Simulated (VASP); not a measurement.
## F: single point with PBE+D3(BJ)

F:

```xyz
8
Lattice="3.5403 0.0000 0.0000 -0.2639 6.3184 0.0000 -0.1725 -0.1773 6.4671" Properties=species:S:1:pos:R:3 pbc="T T T"
F     1.2955    0.9777    2.2794
F     3.1025    4.7844    1.7337
F     2.9482    1.4603    6.0166
F     1.2359    3.9136    4.5276
F     1.8680    2.2276    1.9395
F     0.1558    4.6809    0.4505
F     0.0015    1.3568    4.7334
F     1.8085    5.1635    4.1877
```

```yaml
Program: VASP 6.6.1
Task: single point
Functional: PBE
Dispersion: D3(BJ)
Potentials_or_basis: VASP PAW PBE potentials, release 64 (F)
Cutoff: 520 eV
k_mesh: 6 × 4 × 4
Occupations: gaussian, width 0.02 eV
Spin: no spin polarisation
Dipole_correction: no
Further_INCAR_settings: ALGO = Normal; EDIFF = 1e-06; NBANDS = 38
```

The pressure is 0.3 GPa, the largest force is 0.377 eV/Å and the band gap on the k mesh is 3.09 eV. The dispersion energy per atom is -0.025 eV.

Forces in eV/Å, atoms in the order of the input:
```
F   -0.153 -0.331  0.092
F   -0.154  0.027  0.332
F   -0.154  0.027  0.333
F   -0.154 -0.331  0.094
F    0.154  0.331 -0.094
F    0.154 -0.027 -0.333
F    0.154 -0.027 -0.332
F    0.153  0.331 -0.092
```

Stress tensor (GPa, compression positive):
```
-0.07  0.38 -0.55
 0.38  0.41 -0.19
-0.55 -0.19  0.56
```

Levels at points of the mesh, in eV from the valence-band top:
```tsv
k point	band 24	band 25	band 26	band 27	band 28	band 29	band 30	band 31	band 32	band 33
(0.00, 0.00, 0.00)	-0.19	-0.16	-0.15	-0.07	-0.03	3.20	3.33	3.48	3.53	8.84
(0.50, 0.00, 0.00)	-0.23	-0.10	-0.08	-0.06	-0.05	3.27	3.32	3.43	3.47	11.97
(0.00, 0.50, 0.00)	-0.16	-0.16	-0.15	-0.09	0.00	3.09	3.35	3.43	3.53	9.88
(0.50, 0.50, 0.00)	-0.17	-0.11	-0.10	-0.07	-0.06	3.30	3.38	3.44	3.45	12.51
(0.00, 0.00, 0.50)	-0.23	-0.16	-0.16	-0.10	-0.08	3.28	3.37	3.40	3.42	9.73
(0.50, 0.00, 0.50)	-0.21	-0.17	-0.07	-0.05	-0.02	3.20	3.27	3.47	3.56	12.52
(0.00, 0.50, 0.50)	-0.19	-0.17	-0.16	-0.08	-0.07	3.15	3.30	3.44	3.47	10.53
(0.50, 0.50, 0.50)	-0.15	-0.12	-0.08	-0.08	-0.05	3.21	3.33	3.50	3.54	12.80
```

Run time: 80 s on 1 thread of Intel(R) Xeon(R) 6975P-C (Granite Rapids), with other jobs on the host, peak memory 0.34 GiB.

A k mesh can miss the band edges.
